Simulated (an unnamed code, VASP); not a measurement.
# One calculation of ZnO, two programs

File INCAR:

```
SYSTEM = ZnO
PREC = Accurate
ENCUT = 520
EDIFF = 1E-7
ISMEAR = 0
SIGMA = 0.01
LREAL = .False.
LASPH = .True.
NELM = 100
ALGO = Normal
ISIF = 2
LWAVE = .False.
LCHARG = .False.
NBANDS = 26
```

Contents of KPOINTS:

```
regular mesh
0
Gamma
  9 9 6
  0 0 0
```

The input POSCAR:

```
ZnO
1.0
    3.2494000000      0.0000000000      0.0000000000
   -1.6247000000      2.8140629471      0.0000000000
    0.0000000000      0.0000000000      5.2038000000
Zn O
2 2
Direct
    0.3333333333      0.6666666667      0.0000000000
    0.6666666667      0.3333333333      0.5000000000
    0.3333333333      0.6666666667      0.3821000000
    0.6666666667      0.3333333333      0.8821000000
```

Input for the unnamed code:

```yaml
crystal:
  lattice:
    - [3.2494, 0.0, 0.0]
    - [-1.6247, 2.8140629471, 0.0]
    - [0.0, 0.0, 5.2038]
  atoms:
    - { symbol: Zn, position: [0.3333333333, 0.6666666667, 0.0] }
    - { symbol: Zn, position: [0.6666666667, 0.3333333333, 0.5] }
    - { symbol: O, position: [0.3333333333, 0.6666666667, 0.3821] }
    - { symbol: O, position: [0.6666666667, 0.3333333333, 0.8821] }
scf:
  occupations: { method: fixed }
output:
  eigenstates:
    kpoints:
      - [0, 0, 0]
      - [0.01, 0, 0]
      - [0.02, 0, 0]
      - [0.03, 0, 0]
      - [0.04, 0, 0]
      - [0.05, 0, 0]
      - [0.06, 0, 0]
      - [0.07, 0, 0]
      - [0.08, 0, 0]
      - [0.09, 0, 0]
      - [0.1, 0, 0]
      - [0.12, 0, 0]
      - [0.14, 0, 0]
      - [0.16, 0, 0]
      - [0.2, 0, 0]
      - [0.006667, 0.006667, 0]
      - [0.013333, 0.013333, 0]
      - [0.02, 0.02, 0]
      - [0.026667, 0.026667, 0]
      - [0.033333, 0.033333, 0]
      - [0.04, 0.04, 0]
      - [0.046667, 0.046667, 0]
      - [0.053333, 0.053333, 0]
      - [0.06, 0.06, 0]
      - [0.066667, 0.066667, 0]
      - [0.08, 0.08, 0]
      - [0.093333, 0.093333, 0]
      - [0.106667, 0.106667, 0]
      - [0.133333, 0.133333, 0]
      - [0, 0, 0.01]
      - [0, 0, 0.02]
      - [0, 0, 0.03]
      - [0, 0, 0.04]
      - [0, 0, 0.05]
      - [0, 0, 0.06]
      - [0, 0, 0.07]
      - [0, 0, 0.08]
      - [0, 0, 0.09]
      - [0, 0, 0.1]
      - [0, 0, 0.12]
      - [0, 0, 0.14]
      - [0, 0, 0.16]
      - [0, 0, 0.2]
    top_band: c2
hamiltonian:
  xc: lda
  pseudopotentials: { kind: paw, paw: { folder: soft_1 } }
kpoints:
  mp_grid: { grid: [9, 9, 6] }
```

Alike in both runs: task single point; functional LDA; k mesh 9 × 9 × 6; no spin polarisation.

|  | VASP | unnamed code |
| --- | --- | --- |
| version | VASP 6.6.1 | unnamed code |
| potentials or method | VASP PAW LDA potentials, release 64 (Zn, O) | scalar-relativistic, plane waves, PAW |
| plane-wave cutoff (eV) | 520 | 420 |
| occupations | gaussian, width 0.01 eV | fixed |
| valence electrons in the cell | 36 | 36 |

The unnamed code gave:

- gap on the k mesh at the Fermi level (eV): 0.73
- least direct gap on the mesh (eV): 0.73

What did VASP give for the same quantities?

gap on the k mesh at the Fermi level (eV): 0.74; least direct gap on the mesh (eV): 0.74.

LDA's correlation is that of Perdew and Zunger in VASP and of Perdew and Wang (1992) in the unnamed code.

Time and hardware:

|  | unnamed code | VASP |
| --- | --- | --- |
| wall time | 2 s | not given |
| run on | 4 threads | 1 core |
| processor | Intel Xeon Platinum 8488C (Sapphire Rapids) | Intel Xeon 6975P-C |
| launch command | `dft run input.yaml --threads 4 --pin off --max-ram 8192MiB --backend cpu --events-out ev --progress --plain --runs-dir out` | `mpirun -np 1 vasp_std > vasp.out` |

Each run was timed once on a shared host, so it is rough. A run may also have computed things that aren't shown. The unnamed code was a development build.
